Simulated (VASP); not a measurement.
Li:

```xyz
6
Lattice="6.9629 0.0000 0.0000 0.0000 6.9629 0.0000 0.0000 0.0000 2.5532" Properties=species:S:1:pos:R:3 pbc="T T T"
Li    1.2310    2.2504    0.0000
Li    2.2504    5.7319    0.0000
Li    5.7319    4.7124    0.0000
Li    4.7124    1.2310    0.0000
Li    0.0000    0.0000    0.0000
Li    3.4814    3.4814    0.0000
```

The cell was generated, and may not be a known phase.

- Program: VASP 6.6.1
- Task: relaxation of cell and atoms
- Functional: PBE
- Potentials or basis: VASP PAW PBE potentials, release 64 (Li_sv)
- Cutoff: 600 eV
- k mesh: 6 × 6 × 14
- Occupations: gaussian, width 0.1 eV
- Spin: no spin polarisation

At the start: pressure 1.5 GPa; volume 20.63 Å³/atom.

Question: Where does the relaxation end?

Answer: Over 14 steps the energy falls by 64.7 meV/atom and the volume is 21.32 Å³/atom (+3.3 %); space group P4/mbm (No. 127, to 0.1 Å) before and after.

Step by step:
```csv
step,energy change (eV),largest force (eV/Å),pressure (GPa),volume (Å³)
1,0.0000,0.2307,1.45,123.78
2,-0.1149,0.2439,0.92,127.11
3,-0.1936,0.2637,0.20,132.61
4,-0.1945,0.2658,0.14,133.16
5,-0.2154,0.2520,0.00,134.20
6,-0.2655,0.2031,-0.35,137.33
7,-0.3073,0.0932,-0.91,143.74
8,-0.3335,0.0697,-0.83,141.24
9,-0.3750,0.0351,-0.51,134.44
10,-0.3758,0.0668,-0.44,133.08
11,-0.3759,0.0579,-0.45,133.44
12,-0.3836,0.0316,-0.30,131.23
13,-0.3879,0.0058,-0.05,128.17
14,-0.3880,0.0095,-0.03,127.89
```

Final structure:
```
Li
1.0
     6.78811    0.00000    0.00000
     0.00000    6.78811    0.00000
     0.00000    0.00000    2.77557
Li
6
Direct
  0.14455 0.35545 0.00000
  0.35545 0.85545 0.00000
  0.85545 0.64455 0.00000
  0.64455 0.14455 0.00000
  0.00000 0.00000 0.00000
  0.50000 0.50000 0.00000
```

Caveat: the cutoff is under 1.25 times the usual one of these potentials, so pressure, stress and relaxed cells hold a basis-set (Pulay) error.

Run time: the PBE cell relaxation behind this (6 atoms in its input) took 35 min of wall time on one MPI rank of Intel Xeon Platinum 8488C (Sapphire Rapids). Launch command: `mpirun -np 1 vasp_std > vasp.out`. The host was shared with other jobs, which can slow a run.
